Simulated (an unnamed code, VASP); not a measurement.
# Ga2SiS: VASP beside the unnamed code

```
CELL_PARAMETERS angstrom
4.09238 0.00040 0.00024
0.00041 4.09072 -0.00078
-0.00072 -0.00399 10.69725
ATOMIC_POSITIONS crystal
Ga 0.00019 0.50102 0.11497
Ga 0.99989 0.49986 0.61502
Ga 0.50033 0.99899 0.38505
Ga 0.49969 0.99988 0.88506
Si 0.00031 0.99969 0.50000
Si 0.99973 0.00086 0.99997
S 0.50006 0.49948 0.24994
S 0.49980 0.50023 0.75000
```

Change from the starting cell: cell x2, atoms moved at random (sigma 0.05 Å) and cell strained at random (1.5 %), then relaxed without symmetry.

Alike in both runs: functional PBE; k mesh 4 × 4 × 2; occupations gaussian, width 0.1 eV; no spin polarisation.

The unnamed code relaxed the structure, and its values are those at the end. VASP's run is a single point on that final structure, the one shown.

```csv
,VASP,unnamed code
version,VASP 6.6.1,unnamed code
potentials or method,"VASP PAW PBE potentials, release 64 (Ga_d, Si, S), cutoff 520 eV","scalar-relativistic, plane waves, PAW"
valence electrons in the cell,72,72
```

The unnamed code gave:

| Quantity | Value |
| --- | --- |
| gap on the k mesh at the Fermi level (eV) | 0.37 |
| least direct gap on the mesh (eV) | 0.45 |
| pressure (GPa) | 0.0 |
| rms of the force components (eV/Å) | 0.003 |

Question: Estimate VASP's values.

Answer: gap on the k mesh at the Fermi level (eV): 0.36; least direct gap on the mesh (eV): 0.43; pressure (GPa): 0.0; rms of the force components (eV/Å): 0.008.

Cost of the runs:

- unnamed code: 191 s of wall time on 1 thread of an Intel Xeon at 2.5 GHz (Skylake/Cascade Lake), started by `dft run input.yaml --threads 1 --pin off --max-ram 2560MiB --backend cpu --events-out ev --progress --plain --runs-dir out`.

Each run was timed once on a shared host, so it is rough. The unnamed code's time covers its whole relaxation, of 5 steps. The unnamed code was a development build. These times show the scale of the cost.
